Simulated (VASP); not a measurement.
# GaH (P4/mmm) in VASP: a series of runs

The runs below take GaH through single point, relaxation of cell and atoms, with PBE.

Everything below comes from runs of VASP 6.6.1. Logs are shortened: lines on timing, memory, paths and dates and some standing lists are left out, and cuts for length are marked.

## Step 1: The cell of the first run

The structure is tetragonal, space group P4/mmm (No. 123). Conventional cell: a = 2.648 Å, b = 2.648 Å, c = 3.567 Å, α = 90.00°, β = 90.00°, γ = 90.00°. Ga (site symmetry 4/mmm) has 2 H at 1.78 Å within 2.4 Å. Within 2.4 Å of H (site symmetry 4/mmm) lie 2 Ga at 1.78 Å.

The cell was generated, and may not be a known phase.

## Step 2: Single point, PBE

Input file INCAR:

```
SYSTEM = GaH
  ALGO = Normal
  EDIFF = 1E-7
  ENCUT = 520
  GGA = PE
  ISIF = 2
  ISMEAR = 0
  LASPH = .TRUE.
  LCHARG = .FALSE.
  LREAL = .FALSE.
  LWAVE = .FALSE.
  NBANDS = 14
  NELM = 80
  PREC = Accurate
  SIGMA = 0.15
```

Input file KPOINTS:

```
k-points
0
G
  4 4 5
  0 0 0
```

Input file POSCAR:

```
GaH
1.0
    2.6479683678      0.0000000000      0.0000000000
    0.0000000000      2.6479683678      0.0000000000
    0.0000000000      0.0000000000      3.5666153357
Ga H
1 1
Direct
    0.5000000000      0.5000000000      0.5000000000
    0.5000000000      0.5000000000      0.0000000000
```

Potentials or basis: VASP PAW PBE potentials, release 64 (Ga_d, H).

Command:

```bash
> cat potpaw_PBE.64/Ga_d/POTCAR potpaw_PBE.64/H/POTCAR > POTCAR
> mpirun -np 1 vasp_std > vasp.out
```

OUTCAR:

```text
SYSTEM = GaH
   EDIFF = 1E-7
   ENCUT = 520
   GGA = PE
   ISIF = 2
   ISMEAR = 0
   LASPH = .TRUE.
   LREAL = .FALSE.
   NELM = 80
   PREC = Accurate

 ion  position               nearest neighbor table
   1  0.500  0.500  0.500-   2 1.78   2 1.78
   2  0.500  0.500  0.000-   1 1.78   1 1.78

  LATTYP: Found a simple tetragonal cell.
 ALAT       =     2.6479683678
 C/A-ratio  =     1.3469252046

  Lattice vectors:

 A1 = (   2.6479683678,   0.0000000000,   0.0000000000)
 A2 = (   0.0000000000,   2.6479683678,   0.0000000000)
 A3 = (   0.0000000000,   0.0000000000,   3.5666153357)

Analysis of symmetry for initial positions (statically):
=====================================================================
 Subroutine PRICEL returns:
 Original cell was already a primitive cell.

 Routine SETGRP: Setting up the symmetry group for a
 simple tetragonal supercell.

 Subroutine GETGRP returns: Found 16 space group operations
 (whereof 16 operations were pure point group operations)
 out of a pool of 16 trial point group operations.

The static configuration has the point symmetry D_4h.

Analysis of symmetry for dynamics (positions and initial velocities):
=====================================================================
 Subroutine PRICEL returns:
 Original cell was already a primitive cell.

 Routine SETGRP: Setting up the symmetry group for a
 simple tetragonal supercell.

 Subroutine GETGRP returns: Found 16 space group operations
 (whereof 16 operations were pure point group operations)
 out of a pool of 16 trial point group operations.

The dynamic configuration has the point symmetry D_4h.

 Subroutine INISYM returns: Found 16 space group operations
 (whereof 16 operations are pure point group operations),
 and found     1 'primitive' translations

----------------------------------------------------------------------------------------

                                     Primitive cell

  volume of cell :      25.0082

  direct lattice vectors                    reciprocal lattice vectors
     2.647968368  0.000000000  0.000000000     0.377648016  0.000000000  0.000000000
     0.000000000  2.647968368  0.000000000     0.000000000  0.377648016  0.000000000
     0.000000000  0.000000000  3.566615336     0.000000000  0.000000000  0.280377867

  length of vectors
     2.647968368  2.647968368  3.566615336     0.377648016  0.377648016  0.280377867

  position of ions in fractional coordinates (direct lattice)
     0.500000000  0.500000000  0.500000000
     0.500000000  0.500000000  0.000000000

  ion indices of the primitive-cell ions
   primitive index   ion index
                 1           1
                 2           2

----------------------------------------------------------------------------------------

 KPOINTS: k-points

Automatic generation of k-mesh.
 Grid dimensions read from file:
 generate k-points for:    4    4    5

 Generating k-lattice:

  Cartesian coordinates                     Fractional coordinates (reciprocal lattice)
     0.094412004  0.000000000  0.000000000     0.250000000  0.000000000  0.000000000
     0.000000000  0.094412004  0.000000000     0.000000000  0.250000000  0.000000000
     0.000000000  0.000000000  0.056075573     0.000000000  0.000000000  0.200000000

  Length of vectors
     0.094412004  0.094412004  0.056075573

  Shift w.r.t. Gamma in fractional coordinates (k-lattice)
     0.000000000  0.000000000  0.000000000

 Subroutine IBZKPT returns following result:
 ===========================================

 Found     18 irreducible k-points:

 Following reciprocal coordinates:
            Coordinates               Weight
  0.000000  0.000000  0.000000      1.000000
  0.250000  0.000000  0.000000      4.000000
  0.500000  0.000000  0.000000      2.000000
  0.250000  0.250000  0.000000      4.000000
  0.500000  0.250000  0.000000      4.000000
  0.500000  0.500000  0.000000      1.000000
[... 10 lines left out ...]
  0.500000  0.250000  0.400000      8.000000
  0.500000  0.500000  0.400000      2.000000
   k-points           NKPTS =     18   k-points in BZ     NKDIM =     18   number of bands    NBANDS=     14
   number of dos      NEDOS =    301   number of ions     NIONS =      2
   total plane-waves  NPLWV =  11200
   dimension x,y,z NGX =    20 NGY =   20 NGZ =   28
   dimension x,y,z NGXF=    40 NGYF=   40 NGZF=   56
   ions per type =               1   1
   NGX,Y,Z   is equivalent  to a cutoff of  12.56, 12.56, 13.05 a.u.
   NGXF,Y,Z  is equivalent  to a cutoff of  25.11, 25.11, 26.10 a.u.
 SYSTEM =  GaH
   PREC   = accura    normal or accurate (medium, high low for compatibility)
   ISTART =      0    job   : 0-new  1-cont  2-samecut
   ICHARG =      2    charge: 1-file 2-atom 10-const
   ISPIN  =      1    spin polarized calculation?
   LNONCOLLINEAR =      F non collinear calculations
   LSORBIT =      F    spin-orbit coupling
   LASPH  =      T    aspherical Exc in radial PAW
   ENCUT  =  520.0 eV  38.22 Ry    6.18 a.u.   4.92  4.92  6.63*2*pi/ulx,y,z
   NELM   =     80;   NELMIN=  2; NELMDL= -5     # of ELM steps
   EDIFF  = 0.1E-06   stopping-criterion for ELM
   LREAL  =      F    real-space projection
   EDIFFG = 0.1E-05   stopping-criterion for IOM
   NSW    =      0    number of steps for IOM
   IBRION =     -1    ionic relax: 0-MD 1-quasi-New 2-CG
   NFREE  =      0    steps in history (QN), initial steepest desc. (CG)
   ISIF   =      2    stress and relaxation
   ISYM   =      2    0-nonsym 1-usesym 2-fastsym
   POTIM  = 0.5000    time-step for ionic-motion
   TEBEG  =    0.0;   TEEND  =   0.0 temperature during run
   PSTRESS=    0.0 pullay stress
   NELECT =      14.0000    total number of electrons
   NUPDOWN=      -1.0000    fix difference up-down
   EMIN   =  10.00;   EMAX   =-10.00  energy-range for DOS
   EFERMI =   0.00;   METHOD = LEGACY
   ISMEAR =     0;   SIGMA  =   0.15  broadening in eV -4-tet -1-fermi 0-gaus
   EFERMI_NEDOS =   21; number of points for ismear=-14 and -15
   IALGO  =     38    algorithm
   IMIX   =      4    mixing-type and parameters
     AMIX     =   0.40;   BMIX     =  1.00
     AMIX_MAG =   1.60;   BMIX_MAG =  1.00
  volume/ion in A,a.u.               =      12.50        84.38
  Fermi-wavevector in a.u.,A,eV,Ry     =   1.349243  2.549700 24.768822  1.820457
  Thomas-Fermi vector in A             =   2.476846
   LORBIT       =      0    0 simple, 1 ext, 2 COOP (PROOUT), +10 PAW based schemes
   GGA     = PE    functional components
   LHFCALC =     F    Hartree Fock is set to
   AEXX    =    0.0000 exact exchange contribution
   IVDW    =     0    specifies the selected vdW correction
   LEPSILON=     F    determine dielectric tensor
   LRPA    =     F    only Hartree local field effects (RPA)
 non-spin polarized calculation
 Gauss-broadening in eV      SIGMA  =   0.15
  energy-cutoff  :      520.00
  volume of cell :       25.01
 maximum number of plane-waves:       684
 NGX is ok and might be reduce to    20

 number of electron      14.0000002 magnetization

 Free energy of the ion-electron system (eV)
  ---------------------------------------------------
  ext. energy  EPLUGINS =         0.00000000
  ---------------------------------------------------
  free energy    TOTEN  =        -5.90396236 eV

  energy without entropy =       -5.89802395  energy(sigma->0) =       -5.90099315

 E-fermi :   3.8033     XC(G=0): -10.0885

 val. band max:        2.5125734058   @ k =   0.5000   0.2500   0.4000
 cond. band min:       3.8275493534   @ k =   0.5000   0.5000   0.0000
 fundamental gap:      1.3149759476
 Fermi energy:         3.8033452509

 k-point     1 :       0.0000    0.0000    0.0000
  band No.  band energies     occupation
      1     -11.6446      2.00000
      2     -11.5586      2.00000
      3     -11.1047      2.00000
      4     -11.1047      2.00000
      5     -11.0467      2.00000
      6      -7.3285      2.00000
      7       4.2751      0.00001
      8       5.1253      0.00000
      9      13.9990      0.00000
     10      13.9990      0.00000
     11      16.4364      0.00000
     12      17.0056      0.00000
     13      26.5091      0.00000
     14      26.7545      0.00000

 k-point     2 :       0.2500    0.0000    0.0000
  band No.  band energies     occupation
      1     -11.5679      2.00000
      2     -11.4026      2.00000
      3     -11.2154      2.00000
      4     -11.1290      2.00000
      5     -11.0954      2.00000
      6      -6.0668      2.00000
      7       4.0557      0.01736
      8       6.4182      0.00000
      9       7.4065      0.00000
     10      15.3459      0.00000
     11      16.2593      0.00000
     12      18.9315      0.00000
     13      20.0484      0.00000
     14      26.1450      0.00000

 k-point     3 :       0.5000    0.0000    0.0000
  band No.  band energies     occupation
      1     -11.5362      2.00000
      2     -11.3225      2.00000
      3     -11.2165      2.00000
      4     -11.2098      2.00000
      5     -11.0861      2.00000
      6      -3.4537      2.00000
      7       0.1464      2.00000
      8       7.5088      0.00000
      9       8.6098      0.00000
     10      13.4771      0.00000
     11      14.2605      0.00000
     12      17.6850      0.00000
     13      22.0949      0.00000
     14      22.2556      0.00000
[... 222 lines left out ...]
 k-point    17 :       0.5000    0.2500    0.4000
  band No.  band energies     occupation
      1     -11.3530      2.00000
      2     -11.3341      2.00000
      3     -11.2563      2.00000
      4     -11.2056      2.00000
      5     -11.0472      2.00000
      6      -0.9127      2.00000
      7       1.7786      2.00000
      8       2.5126      2.00000
      9       8.6582      0.00000
     10      11.5155      0.00000
     11      14.8506      0.00000
     12      14.9593      0.00000
     13      19.3392      0.00000
     14      20.6068      0.00000

 k-point    18 :       0.5000    0.5000    0.4000
  band No.  band energies     occupation
      1     -11.4890      2.00000
      2     -11.3109      2.00000
      3     -11.3109      2.00000
      4     -11.1297      2.00000
      5     -10.8940      2.00000
      6       0.4978      2.00000
      7       4.8034      0.00000
      8       4.8034      0.00000
      9       5.5809      0.00000
     10      10.0770      0.00000
     11      11.5037      0.00000
     12      11.5037      0.00000
     13      13.8744      0.00000
     14      22.0404      0.00000

------------------------ aborting loop because EDIFF is reached ----------------------------------------

  FORCE on cell =-STRESS in cart. coord.  units (eV):
  Direction    XX          YY          ZZ          XY          YZ          ZX
  --------------------------------------------------------------------------------------
  -------------------------------------------------------------------------------------
  Total       -0.0103737     -0.0103737      0.0660623      0.0000000      0.0000000     -0.0000000
  in kB       -0.6646010     -0.6646010      4.2323583      0.0000000      0.0000000     -0.0000000
  external PRESSURE =       0.9677188 kB  Pullay stress =       0.0000000 kB

 VOLUME and BASIS-vectors are now :
 -----------------------------------------------------------------------------
  energy-cutoff  :      520.00
  volume of cell :       25.01
      direct lattice vectors                 reciprocal lattice vectors
     2.647968368  0.000000000  0.000000000     0.377648016  0.000000000  0.000000000
     0.000000000  2.647968368  0.000000000     0.000000000  0.377648016  0.000000000
     0.000000000  0.000000000  3.566615336     0.000000000  0.000000000  0.280377867

 POSITION                                       TOTAL-FORCE (eV/Angst)
 -----------------------------------------------------------------------------------
      1.32398      1.32398      1.78331         0.000000      0.000000      0.000000
      1.32398      1.32398      0.00000         0.000000      0.000000      0.000000
 -----------------------------------------------------------------------------------
    total drift:                               -0.000000      0.000000      0.000000

  FREE ENERGIE OF THE ION-ELECTRON SYSTEM (eV)
  ---------------------------------------------------
  free  energy   TOTEN  =        -5.9039623553 eV

  energy  without entropy=       -5.8980239496  energy(sigma->0) =       -5.90099315
```

Wall time 8.9 s (1 thread of Intel Xeon 8259CL, shared host); peak memory 0.13 GiB.

What came out:

```
Free energy            : -5.9040 eV
Pressure               : 0.1 GPa
Band gap on the k mesh : zero (bands 7 and 8 overlap by 3.62 eV)
```

Levels at points of the mesh, in eV from the Fermi level:
| k point | band 3 | band 4 | band 5 | band 6 | band 7 | band 8 | band 9 | band 10 | band 11 | band 12 |
| --- | --- | --- | --- | --- | --- | --- | --- | --- | --- | --- |
| (0.00, 0.00, 0.00) | -14.91 | -14.91 | -14.85 | -11.13 | 0.47 | 1.32 | 10.20 | 10.20 | 12.63 | 13.20 |
| (0.50, 0.00, 0.00) | -15.02 | -15.01 | -14.89 | -7.26 | -3.66 | 3.71 | 4.81 | 9.67 | 10.46 | 13.88 |
| (0.50, 0.50, 0.00) | -15.09 | -15.09 | -14.70 | -4.05 | 0.02 | 0.02 | 4.98 | 8.14 | 8.45 | 13.56 |

Caveat: the k points lie up to 0.59 Å⁻¹ apart, too coarse for converged energies and pressures of a metal.

(Continued in part 2 of 2.)

The gap in the log of VASP goes by the Fermi energy; the results here count the filled bands.